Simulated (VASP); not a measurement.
Write the native input for VASP 6.6.1 that does the following.

| Property | Result |
| --- | --- |
| Task | single point |
| Functional | LDA |
| Potentials or basis | VASP PAW LDA potentials, release 64 (Mn_pv, O) |
| Cutoff | 600 eV |
| k mesh | 5 × 5 × 8 |
| Occupations | gaussian, width 0.05 eV |
| Spin | collinear spin, ferromagnetic start |
| Starting moments | [0.75, 0.75, 0.0, 0.0, 0.0, 0.0] μB |
| Fixed moment | 1.5 μB |
| Hubbard terms | Mn d U = 4.0 eV |
| Dipole correction | no |
| Further INCAR settings | ALGO = Normal; EDIFF = 1e-06; NBANDS = 38 |

The structure of MnO2 lies in POSCAR:

```
MnO2
1.0
    4.3959987700      0.0000000000      0.0000000000
    0.0000000000      4.3959987700      0.0000000000
    0.0000000000      0.0000000000      2.8709991900
Mn O
2 4
Direct
    0.0000000000      0.0000000000      0.0000000000
    0.5000000000      0.5000000000      0.5000000000
    0.3020000000      0.3020000000      0.0000000000
    0.1980000000      0.8020000000      0.5000000000
    0.6980000000      0.6980000000      0.0000000000
    0.8020000000      0.1980000000      0.5000000000
```

These files were run (other wordings do the same):

INCAR

```
ALGO = Normal ; EDIFF = 1E-6
ENCUT = 600 ; GGA_COMPAT = F
ISIF = 2 ; ISMEAR = 0
ISPIN = 2 ; LASPH = T
LCHARG = F ; LDAU = T
LDAUJ = 0 0 ; LDAUL = 2 -1
LDAUPRINT = 1 ; LDAUTYPE = 2
LDAUU = 4 0 ; LMAXMIX = 4
LORBIT = 11 ; LREAL = F
LWAVE = F ; MAGMOM = 0.75 0.75 0 0 0 0
NBANDS = 38 ; NELM = 200
NUPDOWN = 1.5 ; PREC = Accurate
SIGMA = 0.05
```

KPOINTS

```
k-points
0
Gamma
  5 5 8
```

Potentials or basis: VASP PAW LDA potentials, release 64 (Mn_pv, O).

Command:

```console
$ cat potpaw_LDA.64/Mn_pv/POTCAR potpaw_LDA.64/O/POTCAR > POTCAR
$ mpirun -np 1 vasp_std > vasp.out
```

It gave:

The pressure is -11.0 GPa and the largest force is 0.305 eV/Å. The net moment is 1.50 μB per cell and the site moments are Mn +0.99; O -0.11 μB. The valence electrons inside the program's atomic spheres are Mn 11.76; O 4.99.

Caveat: the cell stands under tension; the total moment is fixed, so each spin has its own Fermi level and the state may be an excited one; the run started ferromagnetic, and an antiferromagnetic order may lie lower in energy.

Wall time 4.7 min on 1 thread of Oxide Virtual Turin-like Processor (shared host), peak memory 0.2 GiB.
